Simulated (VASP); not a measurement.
Set up this calculation in VASP 6.6.1, as the native input.

- Task: relaxation of cell and atoms
- Functional: PBE
- Potentials or basis: VASP PAW PBE potentials, release 64 (Cr_pv)
- Cutoff: 500 eV
- k mesh: 20 × 20 × 20
- Occupations: fermi-dirac, width 0.15 eV
- Spin: no spin polarisation
- Dipole correction: no
- Further INCAR settings: ALGO = Normal; EDIFF = 1e-07; IBRION = 2; EDIFFG = -0.001; NSW = 80; ISIF = 3

The structure of Cr lies in POSCAR:

```
Cr
1.0
   -1.4239150038      1.4239150038      1.4239150038
    1.4239150038     -1.4239150038      1.4239150038
    1.4239150038      1.4239150038     -1.4239150038
Cr
1
Direct
    0.0000000000      0.0000000000      0.0000000000
```

These files were run (other wordings do the same):

INCAR

```
SYSTEM = Cr
PREC = Accurate
ENCUT = 500
EDIFF = 1E-7
ISMEAR = -1
SIGMA = 0.15
LREAL = .FALSE.
LASPH = .TRUE.
NELM = 120
ALGO = Normal
ISIF = 3
LWAVE = .FALSE.
LCHARG = .FALSE.
GGA = PE
IBRION = 2
NSW = 80
EDIFFG = -0.001
GGA_COMPAT = .FALSE.
NELMIN = 4
```

KPOINTS

```
Automatic mesh
0
G
  20 20 20
  0 0 0
```

Potentials or basis: VASP PAW PBE potentials, release 64 (Cr_pv).

Launch:

```bash
$ cat potpaw_PBE.64/Cr_pv/POTCAR > POTCAR
$ mpirun -np 1 vasp_std > vasp.out
```

Results of the run:

* Relaxed volume: 11.54 Å³/atom
* Relaxed cell: a = 2.466 Å, b = 2.466 Å, c = 2.466 Å, α = 109.47°, β = 109.47°, γ = 109.47°
* Space group after relaxing (to 0.1 Å): Im-3m (No. 229)
* Energy gained by relaxing: 0.0 meV/atom
* Ionic steps: 3
* Pressure after relaxing: 0.0 GPa
* Band gap on the k mesh: zero (bands 6 and 7 overlap by 3.36 eV)

Caveat: the run has no spin polarisation.

Wall time 19 s on 1 thread of Intel(R) Xeon(R) 6975P-C (Granite Rapids), with other jobs on the host, peak memory 0.14 GiB.
